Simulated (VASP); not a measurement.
# LiH (I4/mmm) in VASP: further runs

Runs on LiH. Level: PBEsol. Tasks: single point.

All numbers are computed with VASP 6.6.1; they aren't measurements. Logs are shortened: lines on timing, memory, paths and dates and some standing lists are left out, and cuts for length are marked.

### Step 1. The cell of the first run

It takes space group I4/mmm (No. 139, tetragonal). Conventional cell: a = 2.829 Å, b = 2.829 Å, c = 3.975 Å, α = 90.00°, β = 90.00°, γ = 90.00°. Within 2.6 Å of Li (site symmetry 4/mmm) lie 6 H at 1.99 to 2.00 Å. H (site symmetry 4/mmm) has 6 Li at 1.99 to 2.00 Å within 2.6 Å.

### Step 2. Single point, PBEsol (in-plane strain +0.005, then relaxed in part)

File INCAR:

```
PREC = Accurate ; ENCUT = 750
EDIFF = 1E-6 ; ISMEAR = 0
SIGMA = 0.01 ; LREAL = F
LASPH = T ; NELM = 120
ALGO = Normal ; ISIF = 2
LWAVE = F ; LCHARG = F
GGA = PS ; NBANDS = 9
GGA_COMPAT = F
```

File KPOINTS:

```
regular mesh
0
Gamma
  10 10 10
```

File POSCAR:

```
LiH
1.0
    2.0003243532      2.0003243532      0.0000000000
   -2.0003243532      2.0003243532      0.0000000000
    0.0000000000      2.0003243532      1.9875005432
Li H
1 1
Direct
    0.0000000000      0.0000000000      0.0000000000
    0.5000000000      0.5000000000      0.0000000000
```

Potentials or basis: VASP PAW PBE potentials, release 64 (Li_sv, H).

Started as:

```console
cat potpaw_PBE.64/Li_sv/POTCAR potpaw_PBE.64/H/POTCAR > POTCAR
mpirun -np 1 vasp_std > vasp.out
```

OUTCAR:

```text
PREC = Accurate
   ENCUT = 750
   EDIFF = 1E-6
   ISMEAR = 0
   LREAL = F
   LASPH = T
   NELM = 120
   ISIF = 2
   GGA = PS

 ion  position               nearest neighbor table
   1  0.000  0.000  0.000-
   2  0.500  0.500  0.000-

  LATTYP: Found a body centered tetragonal cell.
 ALAT       =     2.8288858294
 C/A-ratio  =     1.4051472297

  Lattice vectors:

 A1 = (   2.0003243532,   0.0000000000,  -1.9875005432)
 A2 = (  -2.0003243532,   0.0000000000,  -1.9875005432)
 A3 = (   0.0000000000,   2.0003243532,   1.9875005432)

Analysis of symmetry for initial positions (statically):
=====================================================================
 Subroutine PRICEL returns:
 Original cell was already a primitive cell.

 Routine SETGRP: Setting up the symmetry group for a
 body centered tetragonal supercell.

 Subroutine GETGRP returns: Found 16 space group operations
 (whereof 16 operations were pure point group operations)
 out of a pool of 16 trial point group operations.

The static configuration has the point symmetry D_4h.

Analysis of symmetry for dynamics (positions and initial velocities):
=====================================================================
 Subroutine PRICEL returns:
 Original cell was already a primitive cell.

 Routine SETGRP: Setting up the symmetry group for a
 body centered tetragonal supercell.

 Subroutine GETGRP returns: Found 16 space group operations
 (whereof 16 operations were pure point group operations)
 out of a pool of 16 trial point group operations.

The dynamic configuration has the point symmetry D_4h.

 Subroutine INISYM returns: Found 16 space group operations
 (whereof 16 operations are pure point group operations),
 and found     1 'primitive' translations

----------------------------------------------------------------------------------------

                                     Primitive cell

  volume of cell :      15.9052

  direct lattice vectors                    reciprocal lattice vectors
     2.000324353  2.000324353  0.000000000     0.249959462  0.249959462 -0.251572258
    -2.000324353  2.000324353  0.000000000    -0.249959462  0.249959462 -0.251572258
     0.000000000  2.000324353  1.987500543     0.000000000  0.000000000  0.503144517

  length of vectors
     2.828885829  2.828885829  2.819832606     0.433875635  0.433875635  0.503144517

  position of ions in fractional coordinates (direct lattice)
     0.000000000  0.000000000  0.000000000
     0.500000000  0.500000000  0.000000000

  ion indices of the primitive-cell ions
   primitive index   ion index
                 1           1
                 2           2

----------------------------------------------------------------------------------------

 KPOINTS: regular mesh

Automatic generation of k-mesh.
 Grid dimensions read from file:
 generate k-points for:   10   10   10

 Generating k-lattice:

  Cartesian coordinates                     Fractional coordinates (reciprocal lattice)
     0.024995946  0.024995946 -0.025157226     0.100000000  0.000000000  0.000000000
    -0.024995946  0.024995946 -0.025157226     0.000000000  0.100000000  0.000000000
     0.000000000  0.000000000  0.050314452     0.000000000  0.000000000  0.100000000

  Length of vectors
     0.043387564  0.043387564  0.050314452

  Shift w.r.t. Gamma in fractional coordinates (k-lattice)
     0.000000000  0.000000000  0.000000000

 Subroutine IBZKPT returns following result:
 ===========================================

 Found    102 irreducible k-points:

 Following reciprocal coordinates:
            Coordinates               Weight
  0.000000  0.000000  0.000000      1.000000
  0.100000  0.000000  0.000000      8.000000
  0.200000  0.000000  0.000000      8.000000
  0.300000  0.000000 -0.000000      8.000000
  0.400000  0.000000  0.000000      8.000000
  0.500000  0.000000  0.000000      4.000000
[... 16 lines left out ...]
  0.300000  0.300000 -0.000000      8.000000
  0.400000  0.300000  0.000000     16.000000
 [... further k-points ...]
   k-points           NKPTS =    102   k-points in BZ     NKDIM =    102   number of bands    NBANDS=      9
   number of dos      NEDOS =    301   number of ions     NIONS =      2
   total plane-waves  NPLWV =  21952
   dimension x,y,z NGX =    28 NGY =   28 NGZ =   28
   dimension x,y,z NGXF=    56 NGYF=   56 NGZF=   56
   ions per type =               1   1
   NGX,Y,Z   is equivalent  to a cutoff of  16.45, 16.45, 16.51 a.u.
   NGXF,Y,Z  is equivalent  to a cutoff of  32.91, 32.91, 33.02 a.u.
 SYSTEM =  unknown system
   PREC   = accura    normal or accurate (medium, high low for compatibility)
   ISTART =      0    job   : 0-new  1-cont  2-samecut
   ICHARG =      2    charge: 1-file 2-atom 10-const
   ISPIN  =      1    spin polarized calculation?
   LNONCOLLINEAR =      F non collinear calculations
   LSORBIT =      F    spin-orbit coupling
   LASPH  =      T    aspherical Exc in radial PAW
   ENCUT  =  750.0 eV  55.12 Ry    7.42 a.u.   6.32  6.32  6.30*2*pi/ulx,y,z
   NELM   =    120;   NELMIN=  2; NELMDL= -5     # of ELM steps
   EDIFF  = 0.1E-05   stopping-criterion for ELM
   LREAL  =      F    real-space projection
   EDIFFG = 0.1E-04   stopping-criterion for IOM
   NSW    =      0    number of steps for IOM
   IBRION =     -1    ionic relax: 0-MD 1-quasi-New 2-CG
   NFREE  =      0    steps in history (QN), initial steepest desc. (CG)
   ISIF   =      2    stress and relaxation
   ISYM   =      2    0-nonsym 1-usesym 2-fastsym
   POTIM  = 0.5000    time-step for ionic-motion
   TEBEG  =    0.0;   TEEND  =   0.0 temperature during run
   PSTRESS=    0.0 pullay stress
   NELECT =       4.0000    total number of electrons
   NUPDOWN=      -1.0000    fix difference up-down
   EMIN   =  10.00;   EMAX   =-10.00  energy-range for DOS
   EFERMI =   0.00;   METHOD = LEGACY
   ISMEAR =     0;   SIGMA  =   0.01  broadening in eV -4-tet -1-fermi 0-gaus
   EFERMI_NEDOS =   21; number of points for ismear=-14 and -15
   IALGO  =     38    algorithm
   IMIX   =      4    mixing-type and parameters
     AMIX     =   0.40;   BMIX     =  1.00
     AMIX_MAG =   1.60;   BMIX_MAG =  1.00
  volume/ion in A,a.u.               =       7.95        53.67
  Fermi-wavevector in a.u.,A,eV,Ry     =   1.033353  1.952754 14.528558  1.067819
  Thomas-Fermi vector in A             =   2.167596
   LORBIT       =      0    0 simple, 1 ext, 2 COOP (PROOUT), +10 PAW based schemes
   GGA     = PS    functional components
   LHFCALC =     F    Hartree Fock is set to
   AEXX    =    0.0000 exact exchange contribution
   IVDW    =     0    specifies the selected vdW correction
   LEPSILON=     F    determine dielectric tensor
   LRPA    =     F    only Hartree local field effects (RPA)
 non-spin polarized calculation
 Gauss-broadening in eV      SIGMA  =   0.01
  energy-cutoff  :      750.00
  volume of cell :       15.91
 maximum number of plane-waves:       754
 NGX is ok and might be reduce to    28

 number of electron       4.0000001 magnetization

 Free energy of the ion-electron system (eV)
  ---------------------------------------------------
  ext. energy  EPLUGINS =         0.00000000
  ---------------------------------------------------
  free energy    TOTEN  =        -6.12115921 eV

  energy without entropy =       -6.12115921  energy(sigma->0) =       -6.12115921

 E-fermi :   0.3157     XC(G=0):  -8.6520

 val. band max:        0.2450659257   @ k =   0.0000   0.0000   0.5000
 cond. band min:       2.9210270527   @ k =   0.5000   0.5000   0.0000
 fundamental gap:      2.6759611270
 Fermi energy:         0.3157122599

 k-point     1 :       0.0000    0.0000    0.0000
  band No.  band energies     occupation
      1     -43.4689      2.00000
      2      -5.3854      2.00000
      3      16.4605      0.00000
      4      18.0295      0.00000
      5      18.0851      0.00000
      6      18.0851      0.00000
      7      22.6905      0.00000
      8      22.6905      0.00000
      9      22.7267      0.00000

 k-point     2 :       0.1000    0.0000    0.0000
  band No.  band energies     occupation
      1     -43.4640      2.00000
      2      -5.2072      2.00000
      3      14.8671      0.00000
      4      17.1181      0.00000
      5      17.6580      0.00000
      6      17.6678      0.00000
      7      22.1319      0.00000
      8      23.5537      0.00000
      9      23.5643      0.00000

 k-point     3 :       0.2000    0.0000    0.0000
  band No.  band energies     occupation
      1     -43.4509      2.00000
      2      -4.6843      2.00000
      3      11.4989      0.00000
      4      15.8681      0.00000
      5      17.0008      0.00000
      6      17.0342      0.00000
      7      22.9950      0.00000
      8      23.3016      0.00000
      9      23.5189      0.00000

 k-point     4 :       0.3000    0.0000   -0.0000
  band No.  band energies     occupation
      1     -43.4349      2.00000
      2      -3.8756      2.00000
      3       8.2928      0.00000
      4      14.8131      0.00000
      5      16.5897      0.00000
      6      16.6634      0.00000
      7      21.2357      0.00000
      8      21.4304      0.00000
      9      24.5830      0.00000
[... 205 lines left out ...]
 k-point    22 :      -0.2000    0.2000    0.0000
  band No.  band energies     occupation
      1     -43.4453      2.00000
      2      -4.4081      2.00000
      3      12.3923      0.00000
      4      14.0862      0.00000
      5      14.1418      0.00000
      6      17.3770      0.00000
      7      18.3357      0.00000
      8      25.5479      0.00000
      9      28.5845      0.00000

 k-point    23 :       0.3000    0.3000   -0.0000
  band No.  band energies     occupation
      1     -43.4085      2.00000
      2      -1.5632      2.00000
      3       5.8864      0.00000
      4       7.5552      0.00000
      5      13.8352      0.00000
      6      16.0723      0.00000
      7      25.3265      0.00000
      8      26.2573      0.00000
      9      27.6900      0.00000

 k-point    24 :       0.4000    0.3000    0.0000
  band No.  band energies     occupation
      1     -43.4046      2.00000
      2      -0.8643      2.00000
      3       4.7071      0.00000
      4       7.6981      0.00000
      5      12.6624      0.00000
      6      16.2909      0.00000
      7      23.1685      0.00000
      8      27.0528      0.00000
      9      30.1680      0.00000

 [... further k-points ...]

------------------------ aborting loop because EDIFF is reached ----------------------------------------

  FORCE on cell =-STRESS in cart. coord.  units (eV):
  Direction    XX          YY          ZZ          XY          YZ          ZX
  --------------------------------------------------------------------------------------
  -------------------------------------------------------------------------------------
  Total       -0.0584229     -0.0584229     -0.0083576      0.0000000      0.0000000      0.0000000
  in kB       -5.8851244     -5.8851244     -0.8418858      0.0000000      0.0000000      0.0000000
  external PRESSURE =      -4.2040449 kB  Pullay stress =       0.0000000 kB

 VOLUME and BASIS-vectors are now :
 -----------------------------------------------------------------------------
  energy-cutoff  :      750.00
  volume of cell :       15.91
      direct lattice vectors                 reciprocal lattice vectors
     2.000324353  2.000324353  0.000000000     0.249959462  0.249959462 -0.251572258
    -2.000324353  2.000324353  0.000000000    -0.249959462  0.249959462 -0.251572258
     0.000000000  2.000324353  1.987500543     0.000000000  0.000000000  0.503144517

 POSITION                                       TOTAL-FORCE (eV/Angst)
 -----------------------------------------------------------------------------------
      0.00000      0.00000      0.00000         0.000000     -0.000000      0.000000
      0.00000      2.00032      0.00000        -0.000000      0.000000      0.000000
 -----------------------------------------------------------------------------------
    total drift:                               -0.000000      0.000000     -0.000000

  FREE ENERGIE OF THE ION-ELECTRON SYSTEM (eV)
  ---------------------------------------------------
  free  energy   TOTEN  =        -6.1211592069 eV

  energy  without entropy=       -6.1211592069  energy(sigma->0) =       -6.12115921
```

Run time: 11 s. Hardware: 1 thread of Intel Xeon Platinum 8488C (Sapphire Rapids), shared host; peak memory 0.16 GiB.

Results:

```
Free energy            : -6.1212 eV
Pressure               : -0.4 GPa
Band gap on the k mesh : 2.68 eV (least direct gap 2.73 eV)
```

Caveat: the cell differs from its parent crystal (in-plane strain +0.005, then relaxed in part); the PAW data sets were made with another functional, which shifts forces and pressure a little.

### Step 3. Single point, PBEsol (in-plane strain +0.005)

File INCAR:

```
SYSTEM = LiH
PREC = Accurate
ENCUT = 750
EDIFF = 1E-6
ISMEAR = 0
SIGMA = 0.01
LREAL = .False.
LASPH = .True.
NELM = 120
ALGO = Normal
ISIF = 2
LWAVE = .False.
LCHARG = .False.
GGA = PS
NBANDS = 9
GGA_COMPAT = .False.
```

File KPOINTS:

```
regular mesh
0
Gamma
  10 10 10
  0 0 0
```

POSCAR, as its differences from that of step 2:

```diff
@@ -4,3 +4,3 @@
    -2.0003243532      2.0003243532      0.0000000000
-    0.0000000000      2.0003243532      1.9875005432
+    0.0000000000      2.0003243532      1.9844013732
 Li H
```

Potentials or basis: VASP PAW PBE potentials, release 64 (Li_sv, H).

Started as:

```console
cat potpaw_PBE.64/Li_sv/POTCAR potpaw_PBE.64/H/POTCAR > POTCAR
mpirun -np 1 vasp_std > vasp.out
```

It took 11 s on 1 thread of Intel Xeon Platinum 8488C (Sapphire Rapids), shared host; peak memory 0.16 GiB.

The run converged. Its results:

| Item | Value |
| --- | --- |
| Free energy | -6.1211 eV |
| Pressure | -0.4 GPa |
| Band gap on the k mesh | 2.66 eV (least direct gap 2.72 eV) |

Stress tensor (GPa, compression positive):
```
-0.57  0.00  0.00
 0.00 -0.57  0.00
 0.00  0.00  0.06
```

Levels at points of the mesh, in eV from the valence-band top:
```csv
k point,band 1,band 2,band 3,band 4,band 5
"(0.00, 0.00, 0.00)",-43.72,-5.64,16.23,17.78,17.85
"(0.50, 0.00, 0.00)",-43.67,-2.79,4.68,13.64,16.30
"(0.50, 0.50, 0.00)",-43.65,-0.06,2.66,10.66,10.73
"(0.00, 0.00, 0.50)",-43.65,0.00,2.77,10.56,10.56
```

Caveat: the cell differs from its parent crystal (in-plane strain +0.005); the PAW data sets were made with another functional, which shifts forces and pressure a little.
